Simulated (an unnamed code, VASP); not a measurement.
**One calculation of Cu, two programs**

```
Cu
1.0
     1.27207   -3.98355    0.00000
     1.27207    3.98355    0.00000
     0.00000    0.00000    2.48257
Cu
2
Direct
  0.13385 0.86615 0.25000
  0.86615 0.13385 0.75000
```

Change from the starting cell: volume 12.580 Å^3 an atom, stretch along a over the lengths across it, relative to the relaxed cell 1.0409.

Alike in both runs: task single point; functional PBEsol; k mesh 22 × 22 × 20; occupations gaussian, width 0.15 eV; no spin polarisation.

|  | VASP | unnamed code |
| --- | --- | --- |
| version | VASP 6.6.1 | unnamed code |
| potentials or method | VASP PAW PBE potentials, release 64 (Cu) | scalar-relativistic, plane waves, PAW |
| plane-wave cutoff (eV) | 520 | 520 |
| valence electrons in the cell | 22 | 38 |

VASP gave:

- gap on the k mesh at the Fermi level (eV): none
- pressure (GPa): -6.1
- traceless stress, the component that is largest in VASP (GPa): -4.94
- rms of the force components (eV/Å): 0.095

**Question.** Which values does the unnamed code return?

**Answer.** gap on the k mesh at the Fermi level (eV): none; pressure (GPa): -7.0; traceless stress, the component that is largest in VASP (GPa): -4.82; rms of the force components (eV/Å): 0.098.

VASP's potentials were made for PBE, not for PBEsol, and the unnamed code warns of the same on its side. Atom by atom the forces differ by 0.003 eV/Å (rms over components). A gap of «none» marks a metal or a gap that the smearing closes. VASP's potentials hold 22 valence electrons a cell and the unnamed code's 38, so a difference there can come from the potentials and not from the codes.

Cost of the runs:

- unnamed code: 51 s of wall time on 2 threads of an Arm Neoverse N1, started by `dft run input.yaml --threads 2 --pin off --max-ram 4096MiB --backend cpu --events-out ev --progress --plain --runs-dir out`.

Each run was timed once on a shared host, so it is rough. A time includes anything else that the run computed. The unnamed code was a development build.
